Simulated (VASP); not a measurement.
Wanted: the native input for a VASP 6.6.1 run.

```yaml
Task: single point
Functional: RPBE
Potentials_or_basis: VASP PAW PBE potentials, release 64 (Sr_sv, O)
Cutoff: 600 eV
k_mesh: 6 × 6 × 6
Occupations: gaussian, width 0.02 eV
Spin: no spin polarisation
Dipole_correction: no
Further_INCAR_settings: ALGO = Normal; EDIFF = 1e-06; NBANDS = 15
```

The structure of SrO lies in POSCAR:

```
SrO
1.0
    0.0000000000      2.6286208405      2.6286208405
    2.6286208405      0.0000000000      2.6286208405
    2.6286208405      2.6286208405      0.0000000000
Sr O
1 1
Direct
    0.0000000000      0.0000000000      0.0000000000
    0.5000000000      0.5000000000      0.5000000000
```

The input as run:

INCAR

```
SYSTEM = SrO
PREC = Accurate ; ENCUT = 600
EDIFF = 1E-6 ; ISMEAR = 0
SIGMA = 0.02 ; LREAL = .FALSE.
LASPH = .TRUE. ; NELM = 120
ALGO = Normal ; ISIF = 2
LWAVE = .FALSE. ; LCHARG = .FALSE.
GGA = RP ; NBANDS = 15
GGA_COMPAT = .FALSE.
```

KPOINTS

```
Automatic mesh
0
G
  6 6 6
  0 0 0
```

Potentials or basis: VASP PAW PBE potentials, release 64 (Sr_sv, O).

Run with:

```sh
$ cat potpaw_PBE.64/Sr_sv/POTCAR potpaw_PBE.64/O/POTCAR > POTCAR
$ mpirun -np 1 vasp_std > vasp.out
```

Results of the run:

```json
{"Pressure": "0.3 GPa", "Band gap on the k mesh": "3.41 eV (least direct gap 3.53 eV)"}
```

Caveat: the PAW data sets were made with another functional, which shifts forces and pressure a little.

It took 17 s on 1 thread of Intel Xeon 8481C (shared host), peak memory 0.17 GiB.
